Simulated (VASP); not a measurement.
# Si (Fd-3m) in VASP: single point with RPBE

Aim: the single point of Si with RPBE.

Program: VASP 6.6.1. These are calculated values, not measurements. Logs are shortened: lines on timing, memory, paths and dates and some standing lists are left out, and cuts for length are marked.

### Step 1. The cell of the first run

The structure is cubic, space group Fd-3m (No. 227). The conventional cell has a = 5.470 Å, b = 5.470 Å, c = 5.470 Å, α = 90.00°, β = 90.00°, γ = 90.00°. Within 3.1 Å of Si (site symmetry -43m) lie 4 Si at 2.37 Å.

### Step 2. Single point, RPBE

INCAR

```
SYSTEM = Si
PREC = Accurate ; ENCUT = 500
EDIFF = 1E-6 ; ISMEAR = 0
SIGMA = 0.02 ; LREAL = .FALSE.
LASPH = .TRUE. ; NELM = 120
ALGO = Normal ; ISIF = 2
LWAVE = .FALSE. ; LCHARG = .FALSE.
GGA = RP ; NBANDS = 11
GGA_COMPAT = .FALSE.
```

KPOINTS

```
regular mesh
0
G
  8 8 8
  0 0 0
```

POSCAR

```
Si
1.0
    0.0000000000      2.7350468812      2.7350468812
    2.7350468812      0.0000000000      2.7350468812
    2.7350468812      2.7350468812      0.0000000000
Si
2
Direct
    0.7500000000      0.7500000000      0.7500000000
    0.5000000000      0.5000000000      0.5000000000
```

Potentials or basis: VASP PAW PBE potentials, release 64 (Si).

Run with:

```
> cat potpaw_PBE.64/Si/POTCAR > POTCAR
> mpirun -np 1 vasp_std > vasp.out
```

OUTCAR:

```text
SYSTEM = Si
   PREC = Accurate
   ENCUT = 500
   EDIFF = 1E-6
   ISMEAR = 0
   LREAL = .FALSE.
   LASPH = .TRUE.
   NELM = 120
   ISIF = 2
   GGA = RP

 ion  position               nearest neighbor table
   1  0.750  0.750  0.750-   2 2.37   2 2.37   2 2.37   2 2.37
   2  0.500  0.500  0.500-   1 2.37   1 2.37   1 2.37   1 2.37

  LATTYP: Found a face centered cubic cell.
 ALAT       =     5.4700937624

  Lattice vectors:

 A1 = (   0.0000000000,   2.7350468812,   2.7350468812)
 A2 = (   2.7350468812,   0.0000000000,   2.7350468812)
 A3 = (   2.7350468812,   2.7350468812,   0.0000000000)

Analysis of symmetry for initial positions (statically):
=====================================================================
 Subroutine PRICEL returns:
 Original cell was already a primitive cell.

 Routine SETGRP: Setting up the symmetry group for a
 face centered cubic supercell.

 Subroutine GETGRP returns: Found 48 space group operations
 (whereof 24 operations were pure point group operations)
 out of a pool of 48 trial point group operations.

The static configuration has the point symmetry T_d .
 The point group associated with its full space group is O_h .

Analysis of symmetry for dynamics (positions and initial velocities):
=====================================================================
 Subroutine PRICEL returns:
 Original cell was already a primitive cell.

 Routine SETGRP: Setting up the symmetry group for a
 face centered cubic supercell.

 Subroutine GETGRP returns: Found 48 space group operations
 (whereof 24 operations were pure point group operations)
 out of a pool of 48 trial point group operations.

The dynamic configuration has the point symmetry T_d .
 The point group associated with its full space group is O_h .

 Subroutine INISYM returns: Found 48 space group operations
 (whereof 24 operations are pure point group operations),
 and found     1 'primitive' translations

----------------------------------------------------------------------------------------

                                     Primitive cell

  volume of cell :      40.9189

  direct lattice vectors                    reciprocal lattice vectors
     0.000000000  2.735046881  2.735046881    -0.182812223  0.182812223  0.182812223
     2.735046881  0.000000000  2.735046881     0.182812223 -0.182812223  0.182812223
     2.735046881  2.735046881  0.000000000     0.182812223  0.182812223 -0.182812223

  length of vectors
     3.867940393  3.867940393  3.867940393     0.316640058  0.316640058  0.316640058

  position of ions in fractional coordinates (direct lattice)
     0.750000000  0.750000000  0.750000000
     0.500000000  0.500000000  0.500000000

  ion indices of the primitive-cell ions
   primitive index   ion index
                 1           1
                 2           2

----------------------------------------------------------------------------------------

 KPOINTS: regular mesh

Automatic generation of k-mesh.
 Grid dimensions read from file:
 generate k-points for:    8    8    8

 Generating k-lattice:

  Cartesian coordinates                     Fractional coordinates (reciprocal lattice)
    -0.022851528  0.022851528  0.022851528     0.125000000  0.000000000  0.000000000
     0.022851528 -0.022851528  0.022851528     0.000000000  0.125000000  0.000000000
     0.022851528  0.022851528 -0.022851528     0.000000000  0.000000000  0.125000000

  Length of vectors
     0.039580007  0.039580007  0.039580007

  Shift w.r.t. Gamma in fractional coordinates (k-lattice)
     0.000000000  0.000000000  0.000000000

 Subroutine IBZKPT returns following result:
 ===========================================

 Found     29 irreducible k-points:

 Following reciprocal coordinates:
            Coordinates               Weight
  0.000000  0.000000  0.000000      1.000000
  0.125000  0.000000  0.000000      8.000000
  0.250000  0.000000  0.000000      8.000000
  0.375000  0.000000  0.000000      8.000000
  0.500000  0.000000  0.000000      4.000000
  0.125000  0.125000  0.000000      6.000000
[... 16 lines left out ...]
  0.500000  0.250000  0.125000     48.000000
 -0.375000  0.250000  0.125000     24.000000
 [... further k-points ...]
   k-points           NKPTS =     29   k-points in BZ     NKDIM =     29   number of bands    NBANDS=     11
   number of dos      NEDOS =    301   number of ions     NIONS =      2
   total plane-waves  NPLWV =  21952
   dimension x,y,z NGX =    28 NGY =   28 NGZ =   28
   dimension x,y,z NGXF=    56 NGYF=   56 NGZF=   56
   ions per type =               2
   NGX,Y,Z   is equivalent  to a cutoff of  12.03, 12.03, 12.03 a.u.
   NGXF,Y,Z  is equivalent  to a cutoff of  24.07, 24.07, 24.07 a.u.
 SYSTEM =  Si
   PREC   = accura    normal or accurate (medium, high low for compatibility)
   ISTART =      0    job   : 0-new  1-cont  2-samecut
   ICHARG =      2    charge: 1-file 2-atom 10-const
   ISPIN  =      1    spin polarized calculation?
   LNONCOLLINEAR =      F non collinear calculations
   LSORBIT =      F    spin-orbit coupling
   LASPH  =      T    aspherical Exc in radial PAW
   ENCUT  =  500.0 eV  36.75 Ry    6.06 a.u.   7.05  7.05  7.05*2*pi/ulx,y,z
   NELM   =    120;   NELMIN=  2; NELMDL= -5     # of ELM steps
   EDIFF  = 0.1E-05   stopping-criterion for ELM
   LREAL  =      F    real-space projection
   EDIFFG = 0.1E-04   stopping-criterion for IOM
   NSW    =      0    number of steps for IOM
   IBRION =     -1    ionic relax: 0-MD 1-quasi-New 2-CG
   NFREE  =      0    steps in history (QN), initial steepest desc. (CG)
   ISIF   =      2    stress and relaxation
   ISYM   =      2    0-nonsym 1-usesym 2-fastsym
   POTIM  = 0.5000    time-step for ionic-motion
   TEBEG  =    0.0;   TEEND  =   0.0 temperature during run
   PSTRESS=    0.0 pullay stress
   NELECT =       8.0000    total number of electrons
   NUPDOWN=      -1.0000    fix difference up-down
   EMIN   =  10.00;   EMAX   =-10.00  energy-range for DOS
   EFERMI =   0.00;   METHOD = LEGACY
   ISMEAR =     0;   SIGMA  =   0.02  broadening in eV -4-tet -1-fermi 0-gaus
   EFERMI_NEDOS =   21; number of points for ismear=-14 and -15
   IALGO  =     38    algorithm
   IMIX   =      4    mixing-type and parameters
     AMIX     =   0.40;   BMIX     =  1.00
     AMIX_MAG =   1.60;   BMIX_MAG =  1.00
  volume/ion in A,a.u.               =      20.46       138.07
  Fermi-wavevector in a.u.,A,eV,Ry     =   0.950160  1.795542 12.283393  0.902804
  Thomas-Fermi vector in A             =   2.078511
   LORBIT       =      0    0 simple, 1 ext, 2 COOP (PROOUT), +10 PAW based schemes
   GGA     = RP    functional components
   LHFCALC =     F    Hartree Fock is set to
   AEXX    =    0.0000 exact exchange contribution
   IVDW    =     0    specifies the selected vdW correction
   LEPSILON=     F    determine dielectric tensor
   LRPA    =     F    only Hartree local field effects (RPA)
 non-spin polarized calculation
 Gauss-broadening in eV      SIGMA  =   0.02
  energy-cutoff  :      500.00
  volume of cell :       40.92
 maximum number of plane-waves:      1056
   NGX = 15   NGY = 15   NGZ = 15

 number of electron       8.0000000 magnetization

 Free energy of the ion-electron system (eV)
  ---------------------------------------------------
  ext. energy  EPLUGINS =         0.00000000
  ---------------------------------------------------
  free energy    TOTEN  =       -10.31945158 eV

  energy without entropy =      -10.31945158  energy(sigma->0) =      -10.31945158

 E-fermi :   5.7712     XC(G=0):  -9.2294

 val. band max:        5.6808255696   @ k =   0.0000   0.0000   0.0000
 cond. band min:       6.3888564019   @ k =   0.3750   0.3750   0.0000
 fundamental gap:      0.7080308322
 Fermi energy:         5.7712276563

 k-point     1 :       0.0000    0.0000    0.0000
  band No.  band energies     occupation
      1      -6.1057      2.00000
      2       5.6808      2.00000
      3       5.6808      2.00000
      4       5.6808      2.00000
      5       8.2418      0.00000
      6       8.2418      0.00000
      7       8.2418      0.00000
      8       8.9267      0.00000
      9      13.3350      0.00000
     10      13.3350      0.00000
     11      13.7679      0.00000

 k-point     2 :       0.1250    0.0000    0.0000
  band No.  band energies     occupation
      1      -5.9055      2.00000
      2       4.1048      2.00000
      3       5.3990      2.00000
      4       5.3990      2.00000
      5       8.1666      0.00000
      6       8.6568      0.00000
      7       8.6568      0.00000
      8      10.2942      0.00000
      9      12.8824      0.00000
     10      12.8824      0.00000
     11      14.5239      0.00000

 k-point     3 :       0.2500    0.0000    0.0000
  band No.  band energies     occupation
      1      -5.3221      2.00000
      2       1.8172      2.00000
      3       4.9369      2.00000
      4       4.9369      2.00000
      5       7.7019      0.00000
      6       9.1744      0.00000
      7       9.1744      0.00000
      8      12.5209      0.00000
      9      12.8477      0.00000
     10      12.8477      0.00000
     11      14.7583      0.00000
[... 267 lines left out ...]
 k-point    23 :       0.5000    0.2500    0.1250
  band No.  band energies     occupation
      1      -3.9352      2.00000
      2      -0.0828      2.00000
      3       2.4459      2.00000
      4       3.8011      2.00000
      5       8.5829      0.00000
      6       9.2431      0.00000
      7      10.6942      0.00000
      8      11.5731      0.00000
      9      14.6236      0.00000
     10      15.3536      0.00000
     11      17.6559      0.00000

 k-point    24 :      -0.3750    0.2500    0.1250
  band No.  band energies     occupation
      1      -3.3034      2.00000
      2      -0.9993      2.00000
      3       2.3155      2.00000
      4       3.5789      2.00000
      5       8.7443      0.00000
      6       8.8625      0.00000
      7      11.5423      0.00000
      8      12.7756      0.00000
      9      13.0219      0.00000
     10      16.2072      0.00000
     11      17.2729      0.00000

 [... further k-points ...]

------------------------ aborting loop because EDIFF is reached ----------------------------------------

  FORCE on cell =-STRESS in cart. coord.  units (eV):
  Direction    XX          YY          ZZ          XY          YZ          ZX
  --------------------------------------------------------------------------------------
  -------------------------------------------------------------------------------------
  Total        0.3377048      0.3377048      0.3377048     -0.0000000      0.0000000     -0.0000000
  in kB       13.2228019     13.2228019     13.2228019     -0.0000000      0.0000000     -0.0000000
  external PRESSURE =      13.2228019 kB  Pullay stress =       0.0000000 kB

 VOLUME and BASIS-vectors are now :
 -----------------------------------------------------------------------------
  energy-cutoff  :      500.00
  volume of cell :       40.92
      direct lattice vectors                 reciprocal lattice vectors
     0.000000000  2.735046881  2.735046881    -0.182812223  0.182812223  0.182812223
     2.735046881  0.000000000  2.735046881     0.182812223 -0.182812223  0.182812223
     2.735046881  2.735046881  0.000000000     0.182812223  0.182812223 -0.182812223

 POSITION                                       TOTAL-FORCE (eV/Angst)
 -----------------------------------------------------------------------------------
      4.10257      4.10257      4.10257         0.000000      0.000000      0.000000
      2.73505      2.73505      2.73505        -0.000000     -0.000000     -0.000000
 -----------------------------------------------------------------------------------
    total drift:                                0.000000      0.000000     -0.000000

  FREE ENERGIE OF THE ION-ELECTRON SYSTEM (eV)
  ---------------------------------------------------
  free  energy   TOTEN  =       -10.3194515803 eV

  energy  without entropy=      -10.3194515803  energy(sigma->0) =      -10.31945158
```

It took 6 s on 1 thread of AMD EPYC 9R45 (Zen 5), shared host; peak memory 0.12 GiB.

Results:

* Free energy: -10.3195 eV
* Pressure: 1.3 GPa
* Band gap on the k mesh: 0.71 eV, indirect (least direct gap 2.56 eV)

Levels at points of the mesh, in eV from the valence-band top:
| k point | band 1 | band 2 | band 3 | band 4 | band 5 | band 6 | band 7 | band 8 | band 9 |
| --- | --- | --- | --- | --- | --- | --- | --- | --- | --- |
| (0.00, 0.00, 0.00) | -11.79 | 0.00 | 0.00 | 0.00 | 2.56 | 2.56 | 2.56 | 3.25 | 7.65 |
| (0.50, 0.00, 0.00) | -9.51 | -6.84 | -1.18 | -1.18 | 1.54 | 3.35 | 3.35 | 7.84 | 10.45 |
| (0.50, 0.50, 0.00) | -7.72 | -7.72 | -2.79 | -2.79 | 0.81 | 0.81 | 9.98 | 9.98 | 10.87 |

Caveat: the PAW data sets were made with another functional, which shifts forces and pressure a little. A hybrid or GW would open this gap; RPBE tends to underestimate it.
